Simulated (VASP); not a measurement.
The system is Ta.

```
Ta
1.0
     2.90037    0.00000    0.00000
    -1.45019    2.51180    0.00000
     0.00000    0.00000    5.16627
Ta
2
Direct
  0.66667 0.33333 0.75000
  0.33333 0.66667 0.25000
```

This isn't the form of Ta at room conditions, which is bcc.

| Property | Result |
| --- | --- |
| Program | VASP 6.6.1 |
| Task | relaxation of cell and atoms |
| Functional | PBEsol |
| Potentials or basis | VASP PAW PBE potentials, release 64 (Ta_pv) |
| Cutoff | 500 eV |
| k mesh | 11 × 11 × 5 |
| Occupations | fermi-dirac, width 0.1 eV |
| Spin | no spin polarisation |

At the start: pressure -7.0 GPa; volume 18.82 Å³/atom.

Problem. How do energy, volume and symmetry change on relaxing?

Solution. Over 4 steps the energy falls by 15.3 meV/atom and the volume is 18.14 Å³/atom (-3.6 %); space group P6_3/mmc (No. 194, to 0.1 Å) before and after.

Step by step:
| step | energy change (eV) | largest force (eV/Å) | pressure (GPa) | volume (Å³) |
| --- | --- | --- | --- | --- |
| 1 | 0.0000 | 0.0000 | -6.97 | 37.64 |
| 2 | 0.1434 | 0.0000 | 20.26 | 33.35 |
| 3 | -0.0306 | 0.0000 | -0.24 | 36.32 |
| 4 | -0.0307 | 0.0000 | -0.01 | 36.28 |

Final structure:
```xyz
2
Lattice="2.8632 0.0000 0.0000 -1.4316 2.4796 0.0000 0.0000 0.0000 5.1104" Properties=species:S:1:pos:R:3 pbc="T T T"
Ta    1.4316    0.8265    3.8328
Ta    0.0000    1.6531    1.2776
```

Caveat: the PAW data sets were made with another functional, which shifts forces and pressure a little.

Cost: the PBEsol cell relaxation behind this (2 atoms in its input) took 80 s (wall time) on one MPI rank of Intel Xeon 8481C. Launch command: `mpirun -np 1 vasp_std > vasp.out`. The host was shared, so the time is rough.
